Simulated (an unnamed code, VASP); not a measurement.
## One calculation of SiC, two programs

The input INCAR:

```
PREC = Accurate
ENCUT = 520
EDIFF = 1E-6
ISMEAR = 0
SIGMA = 0.04
LREAL = False
LASPH = True
NELM = 120
ALGO = Normal
ISIF = 2
LWAVE = False
LCHARG = True
LDIPOL = True
IDIPOL = 3
DIPOL = 0.5 0.5 0.379
GGA = PE
IVDW = 13
LELF = True
LVHAR = True
LVACPOTAV = True
NBANDS = 26
GGA_COMPAT = False
NELMDL = -8
```

KPOINTS

```
regular mesh
0
Gamma
  6 6 1
```

The input POSCAR:

```
SiC
1.0
    6.2057346749      0.0000000000      0.0000000000
   -3.1028673374      5.3743238776      0.0000000000
    0.0000000000      0.0000000000     19.6000000000
Si C
4 4
Direct
    0.1666666667      0.3333333333      0.3796230950
    0.1680590986      0.8338635770      0.3796066127
    0.6673053731      0.3332246825      0.3782877839
    0.6671984774      0.8324749889      0.3796045763
    0.3339983322      0.1676861205      0.3780728177
    0.3339776830      0.6665577751      0.3793649644
    0.8328400994      0.1654557933      0.3780706999
    0.8350794553      0.6665313897      0.3780533208
```

Input for the unnamed code:

```yaml
crystal:
  lattice:
    - [6.2057346749, 0.0, 0.0]
    - [-3.1028673374, 5.3743238776, 0.0]
    - [0.0, 0.0, 19.6]
  atoms:
    - { symbol: Si, position: [0.1666666667, 0.3333333333, 0.379623095] }
    - { symbol: Si, position: [0.1680590986, 0.833863577, 0.3796066127] }
    - { symbol: Si, position: [0.6673053731, 0.3332246825, 0.3782877839] }
    - { symbol: Si, position: [0.6671984774, 0.8324749889, 0.3796045763] }
    - { symbol: C, position: [0.3339983322, 0.1676861205, 0.3780728177] }
    - { symbol: C, position: [0.333977683, 0.6665577751, 0.3793649644] }
    - { symbol: C, position: [0.8328400994, 0.1654557933, 0.3780706999] }
    - { symbol: C, position: [0.8350794553, 0.6665313897, 0.3780533208] }
basis:
  ecutwfc: 420
kpoints:
  mp_grid: { grid: [6, 6, 1] }
hamiltonian:
  xc: pbe
  dispersion: d4
  pseudopotentials: { kind: paw, paw: { folder: soft_1 } }
scf:
  occupations: { method: gaussian, width: 0.04 }
  n_extra_bands: 8
  max_iter: 160
output:
  forces: true
  eigenvalues: true
efield:
  axis: 3
  dipole_correction: true
```

Alike in both runs: task single point; functional PBE; dispersion D4; k mesh 6 × 6 × 1; occupations gaussian, width 0.04 eV; no spin polarisation.

|  | VASP | unnamed code |
| --- | --- | --- |
| version | VASP 6.6.1 | unnamed code |
| potentials or method | VASP PAW PBE potentials, release 64 (Si, C) | scalar-relativistic, plane waves, PAW |
| plane-wave cutoff (eV) | 520 | 420 |
| valence electrons in the cell | 32 | 32 |

```tsv
	VASP	unnamed code	unnamed code less VASP
gap on the k mesh at the Fermi level (eV)	2.52	2.53	+0.008
least direct gap on the mesh (eV)	2.53	2.53	+0.008
rms of the force components (eV/Å)	0.076	0.076	-0.0003
```

Atom by atom the forces differ by 0.000 eV/Å (rms over components). The unnamed code's warnings: dispersion switch in reach, near symmetry operation missed by atoms.

Run times:

|  | unnamed code | VASP |
| --- | --- | --- |
| wall time | 5.2 s | not given |
| run on | 4 threads | 1 core |
| processor | Intel Xeon 6975P-C (Granite Rapids) | virtual AMD Turin |
| launch command | `dft run input.yaml --threads 4 --pin off --max-ram 10240MiB --backend cpu --events-out ev --progress --plain --runs-dir out` | `mpirun -np 1 vasp_std > vasp.out` |

Each time is that of a single run on a shared host, so it is rough. A run may also have computed things that aren't shown. The unnamed code was a development build.
